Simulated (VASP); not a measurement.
# GaSb in VASP: single point with PBE+D3(BJ)

Aim: the single point of GaSb with PBE+D3(BJ).

Program: VASP 6.6.1. These are calculated values, not measurements. Logs are shortened: lines on timing, memory, paths and dates and some standing lists are left out, and cuts for length are marked.

## (1) The cell of the first run

The cell holds a slab with vacuum, 4 atoms: a = 4.334 Å, b = 4.334 Å, c = 23.620 Å, α = 90.00°, β = 90.00°, γ = 120.00°.

## (2) Single point, PBE+D3(BJ)

INCAR reads:

```
SYSTEM = GaSb
PREC     = Accurate       ! precision mode
ENCUT    = 400            ! plane-wave cutoff, eV
EDIFF    = 1E-6           ! SCF threshold, eV
ISMEAR   = 0              ! smearing method
SIGMA    = 0.1            ! smearing width, eV
LREAL    = .False.        ! projectors in reciprocal space
LASPH    = .True.         ! aspherical terms in the spheres
NELM     = 120            ! most SCF steps
ALGO     = Normal         ! electronic algorithm
ISIF     = 2              ! what is computed and relaxed
LWAVE    = .False.        ! write WAVECAR
LCHARG   = .False.        ! write CHGCAR
LDIPOL   = .True.       
IDIPOL   = 3            
DIPOL    = 0.5 0.5 0.265
GGA      = PE             ! functional
IVDW     = 12             ! dispersion correction
NBANDS   = 26             ! bands
GGA_COMPAT= .False.      
NELMDL   = -8
```

KPOINTS reads:

```
regular mesh
0
Gamma
  6 6 1
  0 0 0
```

POSCAR reads:

```
GaSb
1.0
    4.3343814647      0.0000000000      0.0000000000
   -2.1671907324      3.7536844581      0.0000000000
    0.0000000000      0.0000000000     23.6197422994
Sb Ga
2 2
Direct
    0.0000000000      0.0000000000      0.1693498578
    0.3333333333      0.6666666667      0.3259656336
    0.3333333333      0.6666666667      0.2068080104
    0.6666666667      0.3333333333      0.3585874135
```

Potentials or basis: VASP PAW PBE potentials, release 64 (Sb, Ga_d).

Run with:

```bash
> cat potpaw_PBE.64/Sb/POTCAR potpaw_PBE.64/Ga_d/POTCAR > POTCAR
> mpirun -np 1 vasp_std > vasp.out
```

OUTCAR:

```text
SYSTEM = GaSb
   PREC = Accurate
   ENCUT = 400
   EDIFF = 1E-6
   ISMEAR = 0
   LREAL = .False.
   LASPH = .True.
   NELM = 120
   ISIF = 2
   GGA = PE
   IVDW = 12
   NELMDL = -8
 IVDW          = 12

 ion  position               nearest neighbor table
   1  0.000  0.000  0.169-   3 2.65   3 2.65   3 2.65
   2  0.333  0.667  0.326-   4 2.62   4 2.62   4 2.62   3 2.81
   3  0.333  0.667  0.207-   1 2.65   1 2.65   1 2.65   2 2.81
   4  0.667  0.333  0.359-   2 2.62   2 2.62   2 2.62

  LATTYP: Found a hexagonal cell.
 ALAT       =     4.3343814647
 C/A-ratio  =     5.4493916818

  Lattice vectors:

 A1 = (   4.3343814647,   0.0000000000,   0.0000000000)
 A2 = (  -2.1671907324,   3.7536844581,   0.0000000000)
 A3 = (   0.0000000000,   0.0000000000,  23.6197422994)

Analysis of symmetry for initial positions (statically):
=====================================================================
 Subroutine PRICEL returns:
 Original cell was already a primitive cell.

 Routine SETGRP: Setting up the symmetry group for a
 hexagonal supercell.

 Subroutine GETGRP returns: Found  6 space group operations
 (whereof  6 operations were pure point group operations)
 out of a pool of 24 trial point group operations.

The static configuration has the point symmetry C_3v.

Analysis of symmetry for dynamics (positions and initial velocities):
=====================================================================
 Subroutine PRICEL returns:
 Original cell was already a primitive cell.

 Routine SETGRP: Setting up the symmetry group for a
 hexagonal supercell.

 Subroutine GETGRP returns: Found  6 space group operations
 (whereof  6 operations were pure point group operations)
 out of a pool of 24 trial point group operations.

The dynamic configuration has the point symmetry C_3v.

 Subroutine INISYM returns: Found  6 space group operations
 (whereof  6 operations are pure point group operations),
 and found     1 'primitive' translations

----------------------------------------------------------------------------------------

                                     Primitive cell

  volume of cell :     384.2909

  direct lattice vectors                    reciprocal lattice vectors
     4.334381465  0.000000000  0.000000000     0.230713427  0.133202459  0.000000000
    -2.167190732  3.753684458  0.000000000     0.000000000  0.266404918  0.000000000
     0.000000000  0.000000000 23.619742299     0.000000000  0.000000000  0.042337464

  length of vectors
     4.334381465  4.334381465 23.619742299     0.266404918  0.266404918  0.042337464

  position of ions in fractional coordinates (direct lattice)
     0.000000000  0.000000000  0.169349858
     0.333333333  0.666666667  0.325965634
     0.333333333  0.666666667  0.206808010
     0.666666667  0.333333333  0.358587413

  ion indices of the primitive-cell ions
   primitive index   ion index
                 1           1
                 2           2
                 3           3
                 4           4

----------------------------------------------------------------------------------------

 KPOINTS: regular mesh

Automatic generation of k-mesh.
 Grid dimensions read from file:
 generate k-points for:    6    6    1

 Generating k-lattice:

  Cartesian coordinates                     Fractional coordinates (reciprocal lattice)
     0.038452238  0.022200410  0.000000000     0.166666667  0.000000000  0.000000000
     0.000000000  0.044400820  0.000000000     0.000000000  0.166666667  0.000000000
     0.000000000  0.000000000  0.042337464     0.000000000  0.000000000  1.000000000

  Length of vectors
     0.044400820  0.044400820  0.042337464

  Shift w.r.t. Gamma in fractional coordinates (k-lattice)
     0.000000000  0.000000000  0.000000000

 Subroutine IBZKPT returns following result:
 ===========================================

 Found      7 irreducible k-points:

 Following reciprocal coordinates:
            Coordinates               Weight
  0.000000  0.000000  0.000000      1.000000
  0.166667  0.000000  0.000000      6.000000
  0.333333  0.000000  0.000000      6.000000
  0.500000  0.000000  0.000000      3.000000
  0.166667  0.166667  0.000000      6.000000
  0.333333  0.166667  0.000000     12.000000
  0.333333  0.333333  0.000000      2.000000
   k-points           NKPTS =      7   k-points in BZ     NKDIM =      7   number of bands    NBANDS=     26
   number of dos      NEDOS =    301   number of ions     NIONS =      4
   total plane-waves  NPLWV = 125440
   dimension x,y,z NGX =    28 NGY =   28 NGZ =  160
   dimension x,y,z NGXF=    56 NGYF=   56 NGZF=  320
   ions per type =               2   2
   NGX,Y,Z   is equivalent  to a cutoff of  10.74, 10.74, 11.26 a.u.
   NGXF,Y,Z  is equivalent  to a cutoff of  21.48, 21.48, 22.52 a.u.
 SYSTEM =  GaSb
   PREC   = accura    normal or accurate (medium, high low for compatibility)
   ISTART =      0    job   : 0-new  1-cont  2-samecut
   ICHARG =      2    charge: 1-file 2-atom 10-const
   ISPIN  =      1    spin polarized calculation?
   LNONCOLLINEAR =      F non collinear calculations
   LSORBIT =      F    spin-orbit coupling
   LASPH  =      T    aspherical Exc in radial PAW
   ENCUT  =  400.0 eV  29.40 Ry    5.42 a.u.   7.07  7.07 38.52*2*pi/ulx,y,z
   NELM   =    120;   NELMIN=  2; NELMDL= -8     # of ELM steps
   EDIFF  = 0.1E-05   stopping-criterion for ELM
   LREAL  =      F    real-space projection
   EDIFFG = 0.1E-04   stopping-criterion for IOM
   NSW    =      0    number of steps for IOM
   IBRION =     -1    ionic relax: 0-MD 1-quasi-New 2-CG
   NFREE  =      0    steps in history (QN), initial steepest desc. (CG)
   ISIF   =      2    stress and relaxation
   ISYM   =      2    0-nonsym 1-usesym 2-fastsym
   POTIM  = 0.5000    time-step for ionic-motion
   TEBEG  =    0.0;   TEEND  =   0.0 temperature during run
   PSTRESS=    0.0 pullay stress
   NELECT =      36.0000    total number of electrons
   NUPDOWN=      -1.0000    fix difference up-down
   EMIN   =  10.00;   EMAX   =-10.00  energy-range for DOS
   EFERMI =   0.00;   METHOD = LEGACY
   ISMEAR =     0;   SIGMA  =   0.10  broadening in eV -4-tet -1-fermi 0-gaus
   EFERMI_NEDOS =   21; number of points for ismear=-14 and -15
   IALGO  =     38    algorithm
   IMIX   =      4    mixing-type and parameters
     AMIX     =   0.40;   BMIX     =  1.00
     AMIX_MAG =   1.60;   BMIX_MAG =  1.00
  volume/ion in A,a.u.               =      96.07       648.33
  Fermi-wavevector in a.u.,A,eV,Ry     =   0.743514  1.405037  7.521473  0.552813
  Thomas-Fermi vector in A             =   1.838647
   LORBIT       =      0    0 simple, 1 ext, 2 COOP (PROOUT), +10 PAW based schemes
   GGA     = PE    functional components
   LHFCALC =     F    Hartree Fock is set to
   AEXX    =    0.0000 exact exchange contribution
   IVDW    =    12    specifies the selected vdW correction
   LEPSILON=     F    determine dielectric tensor
   LRPA    =     F    only Hartree local field effects (RPA)
 non-spin polarized calculation
 Gauss-broadening in eV      SIGMA  =   0.10
  energy-cutoff  :      400.00
  volume of cell :      384.29
 maximum number of plane-waves:      7005
   NGX = 15   NGY = 15   NGZ = 77

 number of electron      35.9999987 magnetization

 dipolmoment           0.000000      0.000000     -0.122064 electrons x Angstroem

 Free energy of the ion-electron system (eV)
  ---------------------------------------------------
  ext. energy  EPLUGINS =         0.00000000
  ---------------------------------------------------
  free energy    TOTEN  =       -13.46905422 eV

  energy without entropy =      -13.46268459  energy(sigma->0) =      -13.46586941

 E-fermi :  -1.4793     XC(G=0):  -3.3094

 val. band max:       -1.5026281877   @ k =   0.0000   0.0000   0.0000
 cond. band min:      -1.4498318009   @ k =   0.3333   0.3333   0.0000
 fundamental gap:      0.0527963868
 Fermi energy:        -1.4793200965

 k-point     1 :       0.0000    0.0000    0.0000
  band No.  band energies     occupation
      1     -17.0466      2.00000
      2     -17.0003      2.00000
      3     -17.0003      2.00000
      4     -16.9392      2.00000
      5     -16.9392      2.00000
      6     -16.2395      2.00000
[... 18 lines left out ...]
     25       2.4447      0.00000
     26       2.4447      0.00000

 k-point     2 :       0.1667    0.0000    0.0000
  band No.  band energies     occupation
      1     -17.0429      2.00000
      2     -17.0046      2.00000
      3     -17.0003      2.00000
      4     -16.9415      2.00000
      5     -16.9351      2.00000
      6     -16.2361      2.00000
[... 18 lines left out ...]
     25       2.5592      0.00000
     26       3.0429      0.00000

 k-point     3 :       0.3333    0.0000    0.0000
  band No.  band energies     occupation
      1     -17.0360      2.00000
      2     -17.0128      2.00000
      3     -17.0007      2.00000
      4     -16.9461      2.00000
      5     -16.9267      2.00000
      6     -16.2288      2.00000
[... 18 lines left out ...]
     25       3.4908      0.00000
     26       3.8732      0.00000

 k-point     4 :       0.5000    0.0000    0.0000
  band No.  band energies     occupation
      1     -17.0332      2.00000
      2     -17.0163      2.00000
      3     -17.0010      2.00000
      4     -16.9484      2.00000
      5     -16.9224      2.00000
      6     -16.2246      2.00000
[... 18 lines left out ...]
     25       3.9297      0.00000
     26       4.4883      0.00000

 k-point     5 :       0.1667    0.1667    0.0000
  band No.  band energies     occupation
      1     -17.0373      2.00000
      2     -17.0106      2.00000
      3     -17.0011      2.00000
      4     -16.9445      2.00000
      5     -16.9294      2.00000
      6     -16.2306      2.00000
[... 18 lines left out ...]
     25       2.9120      0.00000
     26       3.5024      0.00000

 k-point     6 :       0.3333    0.1667    0.0000
  band No.  band energies     occupation
      1     -17.0314      2.00000
      2     -17.0166      2.00000
      3     -17.0021      2.00000
      4     -16.9472      2.00000
      5     -16.9239      2.00000
      6     -16.2237      2.00000
[... 18 lines left out ...]
     25       3.6335      0.00000
     26       4.1867      0.00000

 k-point     7 :       0.3333    0.3333    0.0000
  band No.  band energies     occupation
      1     -17.0268      2.00000
      2     -17.0200      2.00000
      3     -17.0034      2.00000
      4     -16.9472      2.00000
      5     -16.9235      2.00000
      6     -16.2189      2.00000
[... 18 lines left out ...]
     25       4.3407      0.00000
     26       4.5093      0.00000

------------------------ aborting loop because EDIFF is reached ----------------------------------------

 vacuum level on the upper side and lower side of the slab       (xc-potential included)        -0.792         0.527

 Edisp (eV)   -0.88308

 E8    (eV) :    -0.4320

  FORCE on cell =-STRESS in cart. coord.  units (eV):
  Direction    XX          YY          ZZ          XY          YZ          ZX
  --------------------------------------------------------------------------------------
  -------------------------------------------------------------------------------------
  Total      -0.00135    -0.00135    -0.32787     0.00000    -0.00000    -0.00000
  in kB      -0.00564    -0.00564    -1.36695     0.00000    -0.00000    -0.00000
  external pressure =       -0.46 kB  Pullay stress =        0.00 kB

 VOLUME and BASIS-vectors are now :
 -----------------------------------------------------------------------------
  energy-cutoff  :      400.00
  volume of cell :      384.29
      direct lattice vectors                 reciprocal lattice vectors
     4.334381465  0.000000000  0.000000000     0.230713427  0.133202459  0.000000000
    -2.167190732  3.753684458  0.000000000     0.000000000  0.266404918  0.000000000
     0.000000000  0.000000000 23.619742299     0.000000000  0.000000000  0.042337464

 POSITION                                       TOTAL-FORCE (eV/Angst)
 -----------------------------------------------------------------------------------
      0.00000      0.00000      4.00000        -0.000000      0.000000      0.175930
     -0.00000      2.50246      7.69922         0.000000     -0.000000     -0.023666
     -0.00000      2.50246      4.88475         0.000000     -0.000000     -0.155268
      2.16719      1.25123      8.46974        -0.000000     -0.000000      0.003004
 -----------------------------------------------------------------------------------
    total drift:                               -0.000001      0.000001     -0.000734

  FREE ENERGIE OF THE ION-ELECTRON SYSTEM (eV)
  ---------------------------------------------------
  free  energy   TOTEN  =       -14.3521378213 eV

  energy  without entropy=      -14.3457681875  energy(sigma->0) =      -14.34895300

 vacuum level on the upper side and lower side of the slab         1.937         3.289
```

Wall time 83 s (1 thread of Intel Xeon (Emerald Rapids), shared host); peak memory 0.35 GiB.

Results:

* Free energy: -14.3521 eV
* Largest force: 0.176 eV/Å
* Band gap on the k mesh: 0.05 eV (least direct gap 0.13 eV)
* Dispersion energy per atom: -0.221 eV

Forces in eV/Å, atoms in the order of the input:
```
Sb   0.000  0.000  0.176
Sb   0.000  0.000 -0.024
Ga   0.000  0.000 -0.155
Ga   0.000  0.000  0.003
```

Levels at points of the mesh, in eV from the valence-band top:
```csv
k point,band 15,band 16,band 17,band 18,band 19,band 20,band 21,band 22
"(0.00, 0.00, 0.00)",-1.13,-1.13,0.00,0.00,0.13,0.87,1.67,3.10
"(0.50, 0.00, 0.00)",-2.53,-2.47,-1.30,-1.20,0.41,1.16,1.65,2.69
```

Caveat: semilocal functionals underestimate gaps, and a narrow one can read as zero; spin-orbit coupling is left out, which moves the levels of the heavy elements.
